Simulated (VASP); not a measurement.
Te, 2 atoms in the cell. Symmetry: C2/c, No. 15, monoclinic system. Conventional cell: a = 3.399 Å, b = 16.522 Å, c = 5.671 Å, α = 90.00°, β = 90.58°, γ = 90.00°. Te (site symmetry 2) has 4 Te at 3.10 to 3.40 Å within 4.1 Å. 

* Program: VASP 6.6.1
* Task: single point
* Functional: BLYP
* Potentials or basis: VASP PAW PBE potentials, release 64 (Te)
* Cutoff: 520 eV
* k mesh: 13 × 13 × 7
* Occupations: fermi-dirac, width 0.1 eV
* Spin: no spin polarisation
* Dipole correction: no
* Further INCAR settings: ALGO = Normal; EDIFF = 1e-06; NBANDS = 13

Potentials or basis: VASP PAW PBE potentials, release 64 (Te).

Command:

```console
$ cat potpaw_PBE.64/Te/POTCAR > POTCAR
$ mpirun -np 1 vasp_std > vasp.out
```

Hardware: 1 thread of Intel Xeon 8481C, with other jobs on the host.

Q: Estimate the wall time of this run.

A: Run time: 37 min on 1 thread of Intel Xeon 8481C (shared host), peak memory 0.88 GiB. Counts: scf iterations 13, k points 322.
